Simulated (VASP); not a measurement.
**Hf: single point with PBEsol**

The system is Hf.

```
Hf
1.0
    -1.76827    1.76827    1.76827
     1.76827   -1.76827    1.76827
     1.76827    1.76827   -1.76827
Hf
1
Direct
  0.00000 0.00000 0.00000
```

This isn't the form of Hf at room conditions, which is hcp.

```json
{
 "Program": "VASP 6.6.1",
 "Task": "single point",
 "Functional": "PBEsol",
 "Potentials or basis": "VASP PAW PBE potentials, release 64 (Hf_pv)",
 "Cutoff": "500 eV",
 "k mesh": "18 × 18 × 18",
 "Occupations": "gaussian, width 0.05 eV",
 "Spin": "no spin polarisation"
}
```

| Quantity | Value |
| --- | --- |
| Pressure | -4.1 GPa |
| Band gap on the k mesh | zero (bands 5 and 6 overlap by 2.23 eV) |

Levels at points of the mesh, in eV from the Fermi level:
```tsv
k point	band 1	band 2	band 3	band 4	band 5	band 6	band 7	band 8	band 9	band 10
(0.00, 0.00, 0.00)	-29.74	-29.74	-29.74	-7.08	1.52	1.52	1.52	4.34	4.34	13.37
(0.50, 0.00, 0.00)	-30.60	-30.02	-29.74	-3.42	-0.53	1.13	4.17	5.19	7.71	10.32
(0.50, 0.50, 0.50)	-30.34	-30.34	-30.34	-2.62	-2.62	6.87	6.87	6.87	7.32	7.32
```

Run time: 19 s on 1 thread of Intel Xeon 8481C, on a shared host, peak memory 0.17 GiB.

Caveat: the cell stands under tension; the PAW data sets were made with another functional, which shifts forces and pressure a little; spin-orbit coupling is left out, which moves the levels of the heavy elements.
